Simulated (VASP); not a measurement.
A run of VASP 6.6.1:

The input INCAR:

```
PREC = Accurate ; ENCUT = 600
EDIFF = 1E-6 ; ISMEAR = -1
SIGMA = 0.0647 ; LREAL = False
LASPH = True ; NELM = 120
ALGO = Normal ; ISIF = 2
LWAVE = False ; LCHARG = False
GGA = PE ; NBANDS = 37
GGA_COMPAT = False
```

Contents of KPOINTS:

```
Automatic mesh
0
Gamma
  4 3 7
```

Contents of POSCAR:

```
Re2Ru
1.0
    5.0757290000      0.0000000000      0.0000000000
    0.0000000000      5.7236480000      0.0000000000
    0.0000000000      0.0000000000      2.7390360000
Ru Re
2 4
Direct
    0.0000000000      0.0000000000      0.0000000000
    0.5000000000      0.5000000000      0.5000000000
    0.1804500000      0.3588900000      0.0000000000
    0.8195500000      0.6411100000      0.0000000000
    0.6804500000      0.1411100000      0.5000000000
    0.3195500000      0.8588900000      0.5000000000
```

Potentials or basis: VASP PAW PBE potentials, release 64 (Ru_pv, Re).

Launch:

```console
$ cat potpaw_PBE.64/Ru_pv/POTCAR potpaw_PBE.64/Re/POTCAR > POTCAR
$ mpirun -np 1 vasp_std > vasp.out
```

Hardware: 1 thread of Intel(R) Xeon(R) Processor (Emerald Rapids), with other jobs on the host.

Task: How long does it take, and how much memory?

Result: It took 120 s on 1 thread of Intel(R) Xeon(R) Processor (Emerald Rapids), on a shared host, peak memory 0.25 GiB. Counts: scf iterations 14, k points 24.
